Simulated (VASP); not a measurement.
# Be12Pd in VASP: relaxation of the atoms with PBE

Aim: the relaxation of the atoms of Be12Pd with PBE.

All numbers are computed with VASP 6.6.1; they aren't measurements. Logs are shortened: lines on timing, memory, paths and dates and some standing lists are left out, and cuts for length are marked.

**1. The cell of the first run**

The cell holds a slab with vacuum, 13 atoms: a = 4.580 Å, b = 4.580 Å, c = 15.588 Å, α = 90.00°, β = 90.00°, γ = 60.00°.

**2. Relaxation of the atoms, PBE**

The input, INCAR:

```
  PREC = Accurate
  ENCUT = 520
  EDIFF = 1E-7
  ISMEAR = -1
  SIGMA = 0.15
  LREAL = F
  LASPH = T
  NELM = 120
  ALGO = Normal
  ISIF = 2
  LWAVE = F
  LCHARG = F
  GGA = PE
  IBRION = 2
  NSW = 80
  EDIFFG = -0.03
  GGA_COMPAT = F
  NELMIN = 4
  NELMDL = -8
```

The input, KPOINTS:

```
regular mesh
0
Gamma
  4 4 1
```

The input, POSCAR:

```
Be12Pd
1.0
    4.5800000000      0.0000000000      0.0000000000
    2.2900000000      3.9663960000      0.0000000000
    0.0000000000      0.0000000000     15.5884300000
Be Pd
12 1
Selective dynamics
Direct
    0.0000000000      0.0000000000      0.0641501000  F F F
    0.5000000000      0.0000000000      0.0641501000  F F F
    0.0000000000      0.5000000000      0.0641501000  F F F
    0.5000000000      0.5000000000      0.0641501000  F F F
   -0.1666667000      0.3333333000      0.1792493000  T T T
    0.3333333000      0.3333333000      0.1792493000  T T T
   -0.1666667000      0.8333333000      0.1792493000  T T T
    0.3333333000      0.8333333000      0.1792493000  T T T
    0.0000000000      0.0000000000      0.2943484000  T T T
    0.5000000000      0.0000000000      0.2943484000  T T T
    0.0000000000      0.5000000000      0.2943484000  T T T
    0.5000000000      0.5000000000      0.2943484000  T T T
    0.2591644000      0.2643833000      0.4303467000  T T T
```

Potentials or basis: VASP PAW PBE potentials, release 64 (Be, Pd).

On the command line:

```console
$ cat potpaw_PBE.64/Be/POTCAR potpaw_PBE.64/Pd/POTCAR > POTCAR
$ mpirun -np 1 vasp_std > vasp.out
```

OUTCAR:

```text
PREC = Accurate
   ENCUT = 520
   EDIFF = 1E-7
   ISMEAR = -1
   LREAL = F
   LASPH = T
   NELM = 120
   ISIF = 2
   GGA = PE
   IBRION = 2
   NSW = 80
   EDIFFG = -0.03
   NELMIN = 4
   NELMDL = -8

 ion  position               nearest neighbor table
   1  0.000  0.000  0.064-   5 2.23   8 2.23   7 2.23   3 2.29   3 2.29   4 2.29   4 2.29   2 2.29
                             2 2.29
   2  0.500  0.000  0.064-   6 2.23   7 2.23   8 2.23   4 2.29   3 2.29   4 2.29   3 2.29   1 2.29
                             1 2.29
   3  0.000  0.500  0.064-   7 2.23   6 2.23   5 2.23   1 2.29   1 2.29   2 2.29   2 2.29   4 2.29
                             4 2.29
   4  0.500  0.500  0.064-   8 2.23   5 2.23   6 2.23   2 2.29   1 2.29   2 2.29   1 2.29   3 2.29
                             3 2.29
   5  0.833  0.333  0.179-   9 2.23  12 2.23  11 2.23   1 2.23   4 2.23   3 2.23   7 2.29   7 2.29
                             8 2.29   8 2.29   6 2.29   6 2.29
   6  0.333  0.333  0.179-  10 2.23  11 2.23  12 2.23   2 2.23   3 2.23   4 2.23   8 2.29   7 2.29
                             8 2.29   7 2.29   5 2.29   5 2.29
   7  0.833  0.833  0.179-  11 2.23  10 2.23   9 2.23   3 2.23   2 2.23   1 2.23   5 2.29   5 2.29
                             6 2.29   6 2.29   8 2.29   8 2.29
   8  0.333  0.833  0.179-  12 2.23   9 2.23  10 2.23   4 2.23   1 2.23   2 2.23   6 2.29   5 2.29
                             6 2.29   5 2.29   7 2.29   7 2.29
   9  0.000  0.000  0.294-   5 2.23   8 2.23   7 2.23  11 2.29  11 2.29  12 2.29  12 2.29  10 2.29
                            10 2.29
  10  0.500  0.000  0.294-   6 2.23   7 2.23   8 2.23  12 2.29  11 2.29  12 2.29  11 2.29   9 2.29
                             9 2.29  13 2.42
  11  0.000  0.500  0.294-   7 2.23   6 2.23   5 2.23   9 2.29   9 2.29  10 2.29  10 2.29  12 2.29
                            12 2.29  13 2.41
  12  0.500  0.500  0.294-   8 2.23   5 2.23   6 2.23  10 2.29   9 2.29  10 2.29   9 2.29  11 2.29
                            11 2.29  13 2.84
  13  0.259  0.264  0.430-  11 2.41  10 2.42  12 2.84

  LATTYP: Found a hexagonal cell.
 ALAT       =     4.5799996975
 C/A-ratio  =     3.4035875611

  Lattice vectors:

 A1 = (  -2.2900000000,  -3.9663960000,   0.0000000000)
 A2 = (   4.5800000000,   0.0000000000,   0.0000000000)
 A3 = (   0.0000000000,   0.0000000000,  15.5884300000)

Analysis of symmetry for initial positions (statically):
=====================================================================
 Subroutine PRICEL returns:
 Original cell was already a primitive cell.

 Routine SETGRP: Setting up the symmetry group for a
 hexagonal supercell.

 Subroutine GETGRP returns: Found  1 space group operations
 (whereof  1 operations were pure point group operations)
 out of a pool of 24 trial point group operations.

The static configuration has the point symmetry C_1 .

Analysis of symmetry for dynamics (positions and initial velocities):
[... 141 lines left out ...]
   TEBEG  =    0.0;   TEEND  =   0.0 temperature during run
   PSTRESS=    0.0 pullay stress
   NELECT =      34.0000    total number of electrons
   NUPDOWN=      -1.0000    fix difference up-down
   EMIN   =  10.00;   EMAX   =-10.00  energy-range for DOS
   EFERMI =   0.00;   METHOD = LEGACY
   ISMEAR =    -1;   SIGMA  =   0.15  broadening in eV -4-tet -1-fermi 0-gaus
   EFERMI_NEDOS =   21; number of points for ismear=-14 and -15
   IALGO  =     38    algorithm
   IMIX   =      4    mixing-type and parameters
     AMIX     =   0.40;   BMIX     =  1.00
     AMIX_MAG =   1.60;   BMIX_MAG =  1.00
  volume/ion in A,a.u.               =      21.78       147.00
  Fermi-wavevector in a.u.,A,eV,Ry     =   0.807631  1.526202  8.874650  0.652268
  Thomas-Fermi vector in A             =   1.916287
   LORBIT       =      0    0 simple, 1 ext, 2 COOP (PROOUT), +10 PAW based schemes
   GGA     = PE    functional components
   LHFCALC =     F    Hartree Fock is set to
   AEXX    =    0.0000 exact exchange contribution
   IVDW    =     0    specifies the selected vdW correction
   LEPSILON=     F    determine dielectric tensor
   LRPA    =     F    only Hartree local field effects (RPA)
 conjugate gradient relaxation of ions
 non-spin polarized calculation
  energy-cutoff  :      520.00
  volume of cell :      283.18
 maximum number of plane-waves:      7731
 NGX is ok and might be reduce to    36
   NGX = 17   NGY = 17   NGZ = 57

--------------------------------------- Ionic step        1  -------------------------------------------

 number of electron      34.0000000 magnetization

 Free energy of the ion-electron system (eV)
  ---------------------------------------------------
  ext. energy  EPLUGINS =         0.00000000
  ---------------------------------------------------
  free energy    TOTEN  =       -45.99984828 eV

  energy without entropy =      -45.59882231  energy(sigma->0) =      -45.79933529

------------------------ aborting loop because EDIFF is reached ----------------------------------------

  FORCE on cell =-STRESS in cart. coord.  units (eV):
  Direction    XX          YY          ZZ          XY          YZ          ZX
  --------------------------------------------------------------------------------------
  -------------------------------------------------------------------------------------
  Total       -7.1925773     -6.7913938     -4.5223882     -0.3483339      0.0392569      0.1097295
  in kB      -40.6940762    -38.4242649    -25.5867127     -1.9707991      0.2221074      0.6208264
  external PRESSURE =     -34.9016846 kB  Pullay stress =       0.0000000 kB
[... 122 lines left out ...]
  FREE ENERGIE OF THE ION-ELECTRON SYSTEM (eV)
  ---------------------------------------------------
  free  energy   TOTEN  =       -46.4410235943 eV

  energy  without entropy=      -46.0548985359  energy(sigma->0) =      -46.24796107

[... ionic steps 4 to 34 ...]

--------------------------------------- Ionic step       35  -------------------------------------------

 number of electron      34.0000002 magnetization

------------------------ aborting loop because EDIFF is reached ----------------------------------------
[... 89 lines left out ...]
--------------------------------------- Ionic step       37  -------------------------------------------

 number of electron      34.0000002 magnetization

 Free energy of the ion-electron system (eV)
  ---------------------------------------------------
  ext. energy  EPLUGINS =         0.00000000
  ---------------------------------------------------
  free energy    TOTEN  =       -46.62987365 eV

  energy without entropy =      -46.24445008  energy(sigma->0) =      -46.43716187

 E-fermi :  -0.1360     XC(G=0):  -5.6518

 val. band max:       -0.1978441001   @ k =   0.5000   0.0000   0.0000
 cond. band min:       0.0471817332   @ k =   0.5000   0.2500   0.0000
 fundamental gap:      0.2450258333
 Fermi energy:        -0.1360151372

 k-point     1 :       0.0000    0.0000    0.0000
  band No.  band energies     occupation
      1      -9.6811      2.00000
      2      -7.6058      2.00000
      3      -4.4236      2.00000
      4      -3.8279      2.00000
      5      -3.6738      2.00000
      6      -3.6643      2.00000
[... 299 lines left out ...]
  FREE ENERGIE OF THE ION-ELECTRON SYSTEM (eV)
  ---------------------------------------------------
  free  energy   TOTEN  =       -46.6298736497 eV

  energy  without entropy=      -46.2444500824  energy(sigma->0) =      -46.43716187

 reached required accuracy - stopping structural energy minimisation
```

OSZICAR:

```text
N       E                     dE             d eps       ncg     rms          rms(c)
DAV:   1     0.121639596312E+03    0.12164E+03   -0.12153E+04   480   0.110E+03
DAV:   2    -0.424076732378E+02   -0.16405E+03   -0.15478E+03   648   0.199E+02
DAV:   3    -0.527040987747E+02   -0.10296E+02   -0.96562E+01   648   0.484E+01
[... 474 lines left out ...]
DAV:   9    -0.466298731298E+02   -0.11648E-06   -0.56616E-08   432   0.143E-03    0.312E-04
DAV:  10    -0.466298733131E+02   -0.18332E-06   -0.33333E-08   368   0.861E-04    0.122E-04
DAV:  11    -0.466298734902E+02   -0.17710E-06   -0.14315E-08   384   0.468E-04    0.831E-05
DAV:  12    -0.466298736224E+02   -0.13221E-06   -0.15349E-08   384   0.363E-04    0.434E-05
DAV:  13    -0.466298736497E+02   -0.27291E-07   -0.30026E-09   400   0.188E-04
  37 F= -.46629874E+02 E0= -.46437162E+02  d E =-.798633E-03
```

It took 83 min on 1 thread of AMD EPYC 7R13, shared host; peak memory 0.45 GiB.

Results:

```yaml
Free_energy: -46.6299 eV
Energy_gained_by_relaxing: 48.5 meV/atom
Ionic_steps: 37
Band_gap_on_the_k_mesh: zero (bands 17 and 18 overlap by 0.99 eV)
```

The path:
| step | energy change (eV) | largest force on free atoms (eV/Å) | pressure (GPa) |
| --- | --- | --- | --- |
| 1 | 0.0000 | 2.1629 | -3.49 |
| 2 | -0.2578 | 1.6980 | -3.32 |
| 3 | -0.4412 | 1.0164 | -2.54 |
| 4 | -0.4433 | 0.8201 | -2.68 |
| 5 | -0.5357 | 0.5033 | -2.64 |
| 6 | -0.5918 | 0.3083 | -2.47 |
| 7 | -0.6069 | 0.1425 | -2.46 |
| 8 | -0.6101 | 0.1218 | -2.44 |
| 9 | -0.6126 | 0.0680 | -2.52 |
| 10 | -0.6127 | 0.0883 | -2.53 |
| 11 | -0.6140 | 0.0464 | -2.52 |
| 12 | -0.6140 | 0.0455 | -2.51 |
| 13 | -0.6145 | 0.0468 | -2.50 |
| 14 | -0.6147 | 0.0499 | -2.49 |
| 15 | -0.6152 | 0.0453 | -2.48 |
| 16 | -0.6159 | 0.0595 | -2.43 |
| 17 | -0.6154 | 0.1362 | -2.33 |
| 18 | -0.6160 | 0.0807 | -2.40 |
| 19 | -0.6162 | 0.0754 | -2.39 |
| 20 | -0.6169 | 0.0599 | -2.38 |
| 21 | -0.6177 | 0.0735 | -2.36 |
| 22 | -0.6175 | 0.1397 | -2.32 |
| 23 | -0.6179 | 0.0991 | -2.34 |
| 24 | -0.6186 | 0.0749 | -2.33 |
| 25 | -0.6198 | 0.0543 | -2.28 |
| 26 | -0.6195 | 0.1300 | -2.18 |
| 27 | -0.6201 | 0.0790 | -2.24 |
| 28 | -0.6213 | 0.0540 | -2.24 |
| 29 | -0.6229 | 0.0990 | -2.24 |
| 30 | -0.6247 | 0.0638 | -2.22 |
| 31 | -0.6257 | 0.1058 | -2.15 |
| 32 | -0.6260 | 0.0829 | -2.17 |
| 33 | -0.6274 | 0.0631 | -2.20 |
| 34 | -0.6275 | 0.0708 | -2.21 |
| 35 | -0.6289 | 0.0521 | -2.21 |
| 36 | -0.6292 | 0.0544 | -2.21 |
| 37 | -0.6300 | 0.0231 | -2.25 |

Final structure:
```cif
data_structure
_symmetry_space_group_name_H-M 'P 1'
_symmetry_Int_Tables_number 1
_cell_length_a 4.5800
_cell_length_b 4.5800
_cell_length_c 15.5884
_cell_angle_alpha 90.000
_cell_angle_beta 90.000
_cell_angle_gamma 60.000
_cell_volume 283.18
loop_
_atom_site_label
_atom_site_type_symbol
_atom_site_fract_x
_atom_site_fract_y
_atom_site_fract_z
_atom_site_occupancy
Be1 Be 0.00000 0.00000 0.06415 1
Be2 Be 0.50000 0.00000 0.06415 1
Be3 Be 0.00000 0.50000 0.06415 1
Be4 Be 0.50000 0.50000 0.06415 1
Be5 Be 0.83662 0.33147 0.18129 1
Be6 Be 0.33486 0.33441 0.17630 1
Be7 Be 0.83681 0.83605 0.18104 1
Be8 Be 0.33144 0.83618 0.18115 1
Be9 Be 0.00156 0.00201 0.30506 1
Be10 Be 0.50517 0.99539 0.29351 1
Be11 Be 0.99648 0.50456 0.29398 1
Be12 Be 0.50532 0.50524 0.29357 1
Pd1 Pd 0.34030 0.33345 0.40437 1
```

Levels at points of the mesh, in eV from the Fermi level:
| k point | band 14 | band 15 | band 16 | band 17 | band 18 | band 19 | band 20 | band 21 |
| --- | --- | --- | --- | --- | --- | --- | --- | --- |
| (0.00, 0.00, 0.00) | -1.67 | -1.65 | -0.97 | -0.96 | -0.77 | 1.44 | 2.78 | 2.98 |
| (0.50, 0.00, 0.00) | -1.46 | -1.31 | -0.06 | 0.22 | 0.69 | 1.01 | 2.98 | 3.45 |
| (0.50, 0.50, 0.00) | -1.45 | -1.31 | -0.06 | 0.22 | 0.70 | 1.01 | 2.98 | 3.45 |
| (0.00, 0.50, 0.00) | -1.46 | -1.31 | -0.07 | 0.22 | 0.70 | 1.01 | 2.98 | 3.45 |

Caveat: the k points lie up to 0.40 Å⁻¹ apart, too coarse for converged energies and pressures of a metal; there is no dipole correction, which matters where the two faces differ.

The gap in the log of VASP goes by the Fermi energy; the results here count the filled bands.